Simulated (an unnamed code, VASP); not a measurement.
**PdSO in VASP and in the unnamed code**

INCAR

```
SYSTEM = PdSO
  PREC = Accurate
  ENCUT = 520
  EDIFF = 1E-6
  ISMEAR = -1
  SIGMA = 0.02
  LREAL = .FALSE.
  LASPH = .TRUE.
  NELM = 60
  ALGO = Normal
  ISIF = 2
  LWAVE = .FALSE.
  LCHARG = .FALSE.
  LDIPOL = .TRUE.
  IDIPOL = 3
  DIPOL = 0.5 0.5 0.304
  GGA = PE
  NBANDS = 18
```

Contents of KPOINTS:

```
regular mesh
0
G
  12 12 1
  0 0 0
```

Contents of POSCAR:

```
PdSO
1.0
    3.8581942808      0.0000000000      0.0000000000
   -1.9290971404      3.3412942599      0.0000000000
    0.0000000000      0.0000000000     29.5638845584
Pd O S
1 1 1
Direct
    0.3333333333      0.6666666667      0.3020434966
    0.6666666667      0.3333333333      0.3328083495
    0.6666666667      0.3333333333      0.2784246195
```

Input for the unnamed code:

```yaml
crystal:
  lattice:
    - [3.8581942808, 0.0, 0.0]
    - [-1.9290971404, 3.3412942599, 0.0]
    - [0.0, 0.0, 29.5638845584]
  atoms:
    - { symbol: Pd, position: [0.3333333333, 0.6666666667, 0.3020434966] }
    - { symbol: O, position: [0.6666666667, 0.3333333333, 0.3328083495] }
    - { symbol: S, position: [0.6666666667, 0.3333333333, 0.2784246195] }
  periodic: [true, true, false]
kpoints:
  mp_grid: { grid: [12, 12, 1] }
  band_path:
    path:
      - [0, 0, 0]
      - [0.5, 0, 0]
      - [0.3333333333333, 0.3333333333333, 0]
      - [0, 0, 0]
    npoints: 10
hamiltonian:
  xc: pbe
scf:
  occupations: { method: fermi_dirac, width: 0.02 }
  n_extra_bands: 4
output:
  forces: true
  stress: true
  eigenvalues: true
```

Alike in both runs: task single point; functional PBE; k mesh 12 × 12 × 1; occupations fermi-dirac, width 0.02 eV; no spin polarisation.

|  | VASP | unnamed code |
| --- | --- | --- |
| version | VASP 6.6.1 | unnamed code |
| potentials or method | VASP PAW PBE potentials, release 64 (Pd, O, S) | plane waves, PAW |
| plane-wave cutoff (eV) | 520 | 420 |
| valence electrons in the cell | 22 | 30 |

|  | VASP | unnamed code | unnamed code less VASP |
| --- | --- | --- | --- |
| rms of the force components (eV/Å) | 0.241 | 0.268 | +0.0263 |

Atom by atom the forces differ by 0.029 eV/Å (rms over components). VASP's potentials hold 22 valence electrons a cell and the unnamed code's 30, so a difference there can come from the potentials and not from the codes.

Run times:

- unnamed code: 7.5 s of wall time on 4 threads of an Arm Neoverse V1, started by `dft run input.yaml --threads 4 --pin off --max-ram 5529MiB --backend cpu --events-out ev --progress --plain --runs-dir out`.

Each time is that of a single run on a shared host, so it is rough. A time includes anything else that the run computed. The unnamed code was a development build.
